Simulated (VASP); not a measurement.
Wanted: the native input for a VASP 6.6.1 run.

```
Task                   : single point
Functional             : PBE
Potentials or basis    : VASP PAW PBE potentials, release 64 (Pb_d, Se)
Cutoff                 : 500 eV
k mesh                 : 6 × 6 × 6
Occupations            : methfessel-paxton, width 0.5 eV
Spin                   : no spin polarisation
Dipole correction      : no
Further INCAR settings : ALGO = Normal; EDIFF = 1e-06; NBANDS = 20
```

The structure of PbSe2 lies in POSCAR:

```
PbSe2
1.0
    2.0150468078      1.1633878169      5.7137171036
   -2.0150468078      1.1633878169      5.7137171036
    0.0000000000     -2.3267756338      5.7137171036
Pb Se
1 2
Direct
    0.0000000000      0.0000000000      0.0000000000
    0.2362761235      0.2362761235      0.2362761235
    0.7637238765      0.7637238765      0.7637238765
```

These files were run (other wordings do the same):

INCAR

```
ALGO = Normal ; EDIFF = 1E-6
ENCUT = 500 ; GGA = PE
GGA_COMPAT = False ; ISIF = 2
ISMEAR = 1 ; LASPH = True
LCHARG = False ; LREAL = False
LWAVE = False ; NBANDS = 20
NELM = 120 ; PREC = Accurate
SIGMA = 0.5
```

KPOINTS

```
k-points
0
Gamma
  6 6 6
```

Potentials or basis: VASP PAW PBE potentials, release 64 (Pb_d, Se).

Run with:

```sh
$ cat potpaw_PBE.64/Pb_d/POTCAR potpaw_PBE.64/Se/POTCAR > POTCAR
$ mpirun -np 1 vasp_std > vasp.out
```

It gave:

```
Pressure               : 2.7 GPa
Largest force          : 0.416 eV/Å
Band gap on the k mesh : zero (bands 13 and 14 overlap by 0.62 eV)
```

Caveat: semilocal functionals underestimate gaps, and a narrow one can read as zero; spin-orbit coupling is left out, which moves the levels of the heavy elements.

Wall time 74 s on 1 thread of Intel(R) Xeon(R) Processor (Emerald Rapids), with other jobs on the host, peak memory 0.33 GiB.
